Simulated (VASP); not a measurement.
Set up this calculation in VASP 6.6.1, as the native input.

```yaml
Task: single point
Functional: LDA
Potentials_or_basis: VASP PAW LDA potentials, release 64 (Sn_d, O_h)
Cutoff: 1000 eV
k_mesh: 12 × 12 × 1
Occupations: gaussian, width 0.01 eV
Spin: no spin polarisation
Dipole_correction: yes
Further_INCAR_settings: ALGO = Normal; EDIFF = 1e-06; NBANDS = 20; NELMDL = -8
```

The structure of SnO2 lies in POSCAR:

```
SnO2
1.0
    3.1889329045      0.0000000000      0.0000000000
   -1.5944664522      2.7616969063      0.0000000000
    0.0000000000      0.0000000000     28.5336526072
Sn O
1 2
Direct
    0.0000000000      0.0000000000      0.3154170314
    0.3333333333      0.6666666667      0.3501534818
    0.6666666667      0.3333333333      0.2806805809
```

These files were run (other wordings do the same):

INCAR

```
SYSTEM = SnO2
PREC     = Accurate       ! precision mode
ENCUT    = 1000           ! plane-wave cutoff, eV
EDIFF    = 1E-6           ! SCF threshold, eV
ISMEAR   = 0              ! smearing method
SIGMA    = 0.01           ! smearing width, eV
LREAL    = .False.        ! projectors in reciprocal space
LASPH    = .True.         ! aspherical terms in the spheres
NELM     = 120            ! most SCF steps
ALGO     = Normal         ! electronic algorithm
ISIF     = 2              ! what is computed and relaxed
LWAVE    = .False.        ! write WAVECAR
LCHARG   = .False.        ! write CHGCAR
LDIPOL   = .True.       
IDIPOL   = 3            
DIPOL    = 0.5 0.5 0.315
GGA      = CA             ! functional
NBANDS   = 20             ! bands
GGA_COMPAT= .False.      
NELMDL   = -8
```

KPOINTS

```
regular mesh
0
Gamma
  12 12 1
  0 0 0
```

Potentials or basis: VASP PAW LDA potentials, release 64 (Sn_d, O_h).

Run with:

```console
$ cat potpaw_LDA.64/Sn_d/POTCAR potpaw_LDA.64/O_h/POTCAR > POTCAR
$ mpirun -np 1 vasp_std > vasp.out
```

It gave:

- Largest force: 0.065 eV/Å
- Band gap on the k mesh: 2.77 eV (least direct gap 3.45 eV)

Caveat: spin-orbit coupling is left out, which moves the levels of the heavy elements.

Run time: 4 min on 1 thread of Intel(R) Xeon(R) 6975P-C (Granite Rapids), with other jobs on the host, peak memory 0.67 GiB.
